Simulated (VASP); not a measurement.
# ScNb2O3 (R-3m) in VASP: single point with PBE

Aim: the single point of ScNb2O3 with PBE.

Program: VASP 6.6.1. These are calculated values, not measurements. Logs are shortened: lines on timing, memory, paths and dates and some standing lists are left out, and cuts for length are marked.

## 1. The cell of the first run

It takes space group R-3m (No. 166, trigonal). The conventional cell has a = 4.843 Å, b = 4.843 Å, c = 11.968 Å, α = 90.00°, β = 90.00°, γ = 120.00°. Sc (site symmetry -3m) has 6 O at 2.44 Å and 6 Nb at 2.85 Å within 3.2 Å. Within 3.7 Å of Nb (site symmetry 3m) lie 9 O at 2.83 to 2.89 Å and 3 Sc at 2.85 Å and 4 Nb at 2.93 to 2.99 Å. Within 3.2 Å of O (site symmetry 2/m) lie 4 O at 2.42 Å and 2 Sc at 2.44 Å and 6 Nb at 2.83 to 2.89 Å.

The cell was generated, and may not be a known phase.

## 2. Single point, PBE, collinear spin, ferromagnetic start

Contents of INCAR:

```
SYSTEM = ScNb2O3
  PREC = Accurate
  ENCUT = 520
  EDIFF = 1E-6
  ISMEAR = 0
  SIGMA = 0.1
  LREAL = .FALSE.
  LASPH = .TRUE.
  NELM = 150
  ALGO = Normal
  ISIF = 2
  LWAVE = .FALSE.
  LCHARG = .TRUE.
  ISPIN = 2
  MAGMOM = 0 0.03 0.03 0.4 0.4 0.4
  LORBIT = 11
  LMAXMIX = 4
  GGA = PE
  LELF = .TRUE.
  LVHAR = .TRUE.
  NBANDS = 40
```

Contents of KPOINTS:

```
Automatic mesh
0
G
  6 6 6
  0 0 0
```

Contents of POSCAR:

```
ScNb2O3
1.0
    2.4216583600      1.3981451100      3.9893691200
   -2.4216583600      1.3981451100      3.9893691200
    0.0000000000     -2.7962902100      3.9893691200
Sc Nb O
1 2 3
Direct
    0.0000000000      0.0000000000      0.0000000000
    0.3777274200      0.3777274200      0.3777274200
    0.6222725800      0.6222725800      0.6222725800
    0.0000000000      0.5000000000      0.0000000000
    0.0000000000      0.0000000000      0.5000000000
    0.5000000000      0.0000000000      0.0000000000
```

Potentials or basis: VASP PAW PBE potentials, release 64 (Sc_sv, Nb_sv, O).

Run with:

```bash
> cat potpaw_PBE.64/Sc_sv/POTCAR potpaw_PBE.64/Nb_sv/POTCAR potpaw_PBE.64/O/POTCAR > POTCAR
> mpirun -np 1 vasp_std > vasp.out
```

OUTCAR:

```text
SYSTEM = ScNb2O3
   PREC = Accurate
   ENCUT = 520
   EDIFF = 1E-6
   ISMEAR = 0
   LREAL = .FALSE.
   LASPH = .TRUE.
   NELM = 150
   ISIF = 2
   ISPIN = 2
   LORBIT = 11
   GGA = PE

 ion  position               nearest neighbor table
   1  0.000  0.000  0.000-   5 2.44   5 2.44   6 2.44   4 2.44   4 2.44   6 2.44   2 2.85   3 2.85
                             2 2.85   3 2.85   2 2.85   3 2.85
   2  0.378  0.378  0.378-   1 2.85   1 2.85   1 2.85   3 2.93   3 2.99   3 2.99   3 2.99
   3  0.622  0.622  0.622-   1 2.85   1 2.85   1 2.85   2 2.93   2 2.99   2 2.99   2 2.99
   4  0.000  0.500  0.000-   1 2.44   1 2.44
   5  0.000  0.000  0.500-   1 2.44   1 2.44
   6  0.500  0.000  0.000-   1 2.44   1 2.44

  LATTYP: Found a trigonal (rhomboedric) cell.
 ALAT       =     4.8717866268
 COS(alpha) =     0.5058267571

  Lattice vectors:

 A1 = (   2.4216583600,   1.3981451100,   3.9893691200)
 A2 = (  -2.4216583600,   1.3981451100,   3.9893691200)
 A3 = (   0.0000000000,  -2.7962902100,   3.9893691200)

Analysis of symmetry for initial positions (statically):
=====================================================================
 Subroutine PRICEL returns:
 Original cell was already a primitive cell.

 Routine SETGRP: Setting up the symmetry group for a
 trigonal (rhombohedral) supercell.

 Subroutine GETGRP returns: Found 12 space group operations
 (whereof 12 operations were pure point group operations)
 out of a pool of 12 trial point group operations.

The static configuration has the point symmetry D_3d.

Analysis of symmetry for dynamics (positions and initial velocities):
=====================================================================
 Subroutine PRICEL returns:
 Original cell was already a primitive cell.

 Routine SETGRP: Setting up the symmetry group for a
 trigonal (rhombohedral) supercell.

 Subroutine GETGRP returns: Found 12 space group operations
 (whereof 12 operations were pure point group operations)
 out of a pool of 12 trial point group operations.

The dynamic configuration has the point symmetry D_3d.

Analysis of structural, dynamic, and magnetic symmetry:
=====================================================================
 Subroutine PRICEL returns:
 Original cell was already a primitive cell.

 Routine SETGRP: Setting up the symmetry group for a
 trigonal (rhombohedral) supercell.

 Subroutine GETGRP returns: Found 12 space group operations
 (whereof 12 operations were pure point group operations)
 out of a pool of 12 trial point group operations.

The overall configuration has the point symmetry D_3d.

[... 144 lines left out ...]
 number of electron      54.9999998 magnetization      -0.0207874

 number of electron      55.0000008 magnetization       0.0006531

 Free energy of the ion-electron system (eV)
  ---------------------------------------------------
  ext. energy  EPLUGINS =         0.00000000
  ---------------------------------------------------
  free energy    TOTEN  =       -42.25818303 eV

  energy without entropy =      -42.21219794  energy(sigma->0) =      -42.23519048

 E-fermi :   7.1929     XC(G=0): -11.7346

 val. band max:        7.1840982980   @ k =   0.5000   0.5000  -0.0000
 cond. band min:       7.1984392455   @ k =   0.5000   0.3333   0.1667
 fundamental gap:      0.0143409475
 Fermi energy:         7.1929069370

 spin component 1

 k-point     1 :       0.0000    0.0000    0.0000
  band No.  band energies     occupation
      1     -48.1284      1.00000
      2     -47.9960      1.00000
      3     -41.5346      1.00000
      4     -24.3275      1.00000
      5     -24.2528      1.00000
      6     -24.2528      1.00000
[... 997 lines left out ...]
     38      11.5848      0.00000
     39      12.0665      0.00000

 [... further k-points ...]

 spin component 2

 k-point     1 :       0.0000    0.0000    0.0000
  band No.  band energies     occupation
      1     -48.1283      1.00000
      2     -47.9958      1.00000
      3     -41.5346      1.00000
      4     -24.3273      1.00000
      5     -24.2527      1.00000
      6     -24.2527      1.00000
[... 997 lines left out ...]
     38      11.5849      0.00000
     39      12.0665      0.00000

 [... further k-points ...]

 [bands above 39 left out]

------------------------ aborting loop because EDIFF is reached ----------------------------------------

  FORCE on cell =-STRESS in cart. coord.  units (eV):
  Direction    XX          YY          ZZ          XY          YZ          ZX
  --------------------------------------------------------------------------------------
  -------------------------------------------------------------------------------------
  Total        2.0097322      2.0097322    -24.8459532      0.0000000     -0.0000000      0.0000000
  in kB       39.7308788     39.7308789   -491.1856289      0.0000000     -0.0000004      0.0000000
  external PRESSURE =    -137.2412904 kB  Pullay stress =       0.0000000 kB

 VOLUME and BASIS-vectors are now :
 -----------------------------------------------------------------------------
  energy-cutoff  :      520.00
  volume of cell :       81.04
      direct lattice vectors                 reciprocal lattice vectors
     2.421658360  1.398145110  3.989369120     0.206470082  0.119205557  0.083555400
    -2.421658360  1.398145110  3.989369120    -0.206470082  0.119205557  0.083555400
     0.000000000 -2.796290210  3.989369120     0.000000000 -0.238411115  0.083555400

 POSITION                                       TOTAL-FORCE (eV/Angst)
 -----------------------------------------------------------------------------------
      0.00000      0.00000      0.00000         0.000000      0.000000     -0.000000
      0.00000      0.00000      4.52068         0.000000     -0.000000     -0.382587
      0.00000      0.00000      7.44743         0.000000      0.000000      0.382587
     -1.21083      0.69907      1.99468        -0.000000      0.000000      0.000000
      0.00000     -1.39815      1.99468        -0.000000     -0.000000     -0.000000
      1.21083      0.69907      1.99468         0.000000     -0.000000     -0.000000
 -----------------------------------------------------------------------------------
    total drift:                               -0.000000      0.000000     -0.000000

  FREE ENERGIE OF THE ION-ELECTRON SYSTEM (eV)
  ---------------------------------------------------
  free  energy   TOTEN  =       -42.2581830263 eV

  energy  without entropy=      -42.2121979413  energy(sigma->0) =      -42.23519048

 total charge

# of ion       s       p       d       tot
------------------------------------------
    1        2.240   6.137   1.191   9.568
    2        2.161   5.948   2.440  10.550
    3        2.161   5.948   2.440  10.550
    4        1.605   3.190   0.000   4.795
    5        1.605   3.190   0.000   4.795
    6        1.605   3.190   0.000   4.795
--------------------------------------------------
tot         11.376  27.603   6.072  45.051

 magnetization (x)

# of ion       s       p       d       tot
------------------------------------------
    1        0.000   0.000   0.000   0.000
    2        0.000   0.000   0.000   0.000
    3        0.000   0.000   0.000   0.000
    4        0.000  -0.000   0.000  -0.000
    5        0.000  -0.000   0.000  -0.000
    6        0.000  -0.000   0.000  -0.000
--------------------------------------------------
tot          0.000  -0.000   0.000   0.000
```

OSZICAR:

```text
N       E                     dE             d eps       ncg     rms          rms(c)
DAV:   1     0.729864979580E+03    0.72986E+03   -0.26780E+04  5120   0.146E+03
DAV:   2     0.402901030417E+02   -0.68957E+03   -0.66529E+03  5128   0.549E+02
DAV:   3    -0.444310054472E+02   -0.84721E+02   -0.79394E+02  8584   0.161E+02
DAV:   4    -0.511882058404E+02   -0.67572E+01   -0.65440E+01  8248   0.474E+01
DAV:   5    -0.515980213104E+02   -0.40982E+00   -0.40817E+00  8448   0.103E+01    0.196E+01
DAV:   6    -0.519926268257E+02   -0.39461E+00   -0.50255E+01  7664   0.371E+01    0.270E+01
DAV:   7    -0.434703383508E+02    0.85223E+01   -0.55819E+01  8096   0.262E+01    0.744E+00
DAV:   8    -0.423309682107E+02    0.11394E+01   -0.24207E+00  7152   0.863E+00    0.300E+00
DAV:   9    -0.424308611836E+02   -0.99893E-01   -0.23444E+00  9584   0.488E+00    0.456E+00
DAV:  10    -0.422613373063E+02    0.16952E+00   -0.62193E-01  7640   0.223E+00    0.106E+00
DAV:  11    -0.422579816022E+02    0.33557E-02   -0.44206E-02  7856   0.965E-01    0.340E-01
DAV:  12    -0.422582479638E+02   -0.26636E-03   -0.62345E-03  8440   0.502E-01    0.201E-01
DAV:  13    -0.422582601231E+02   -0.12159E-04   -0.77209E-04  7992   0.184E-01    0.828E-02
DAV:  14    -0.422585111245E+02   -0.25100E-03   -0.83046E-04  6824   0.911E-02    0.158E-01
DAV:  15    -0.422583126740E+02    0.19845E-03   -0.96438E-04  6568   0.814E-02    0.132E-01
DAV:  16    -0.422581957855E+02    0.11689E-03   -0.25793E-04  6448   0.501E-02    0.516E-02
DAV:  17    -0.422581827292E+02    0.13056E-04   -0.55272E-05  6488   0.286E-02    0.110E-02
DAV:  18    -0.422581830263E+02   -0.29711E-06   -0.32649E-06  4704   0.102E-02
   1 F= -.42258183E+02 E0= -.42235190E+02  d E =-.459851E-01  mag=     0.0005
```

Wall time 3.2 min (1 thread of AMD EPYC 9R14 (Zen 4), shared host); peak memory 0.31 GiB.

What came out:

| Quantity | Value |
| --- | --- |
| Free energy | -42.2582 eV |
| Pressure | -13.7 GPa |
| Largest force | 0.383 eV/Å |
| Net moment | 0.00 μB per cell |
| Valence electrons inside the program's atomic spheres | Sc 9.57; Nb 10.55; O 4.79 |

Forces on the atoms (eV/Å):
```
Sc   0.000  0.000  0.000
Nb   0.000  0.000 -0.383
Nb   0.000  0.000  0.383
O    0.000  0.000  0.000
O    0.000  0.000  0.000
O    0.000  0.000  0.000
```

Levels at points of the mesh, in eV from the Fermi level:
Spin up:
```csv
k point,band 25,band 26,band 27,band 28,band 29,band 30,band 31,band 32
"(0.00, 0.00, 0.00)",-0.68,-0.51,0.25,0.25,1.03,1.03,1.12,1.12
"(0.50, 0.00, 0.00)",-0.99,-0.49,-0.31,-0.03,0.34,0.65,1.58,1.73
"(0.50, 0.50, 0.00)",-1.28,-0.94,-0.09,-0.01,0.72,0.77,1.02,1.05
"(0.50, 0.50, 0.50)",-0.56,-0.37,-0.30,-0.30,0.44,0.44,1.23,1.23
```
Spin down:
```tsv
k point	band 24	band 25	band 26	band 27	band 28	band 29	band 30	band 31	band 32	band 33
(0.00, 0.00, 0.00)	-0.91	-0.68	-0.51	0.25	0.25	1.03	1.03	1.12	1.12	2.63
(0.50, 0.00, 0.00)	-1.97	-0.99	-0.49	-0.31	-0.03	0.34	0.65	1.58	1.73	1.97
(0.50, 0.50, 0.00)	-1.36	-1.28	-0.94	-0.09	-0.01	0.72	0.77	1.02	1.05	2.25
(0.50, 0.50, 0.50)	-0.56	-0.56	-0.37	-0.30	-0.30	0.44	0.44	1.23	1.23	2.09
```

Caveat: the stress differs along the axes, from -49 to 4 GPa.
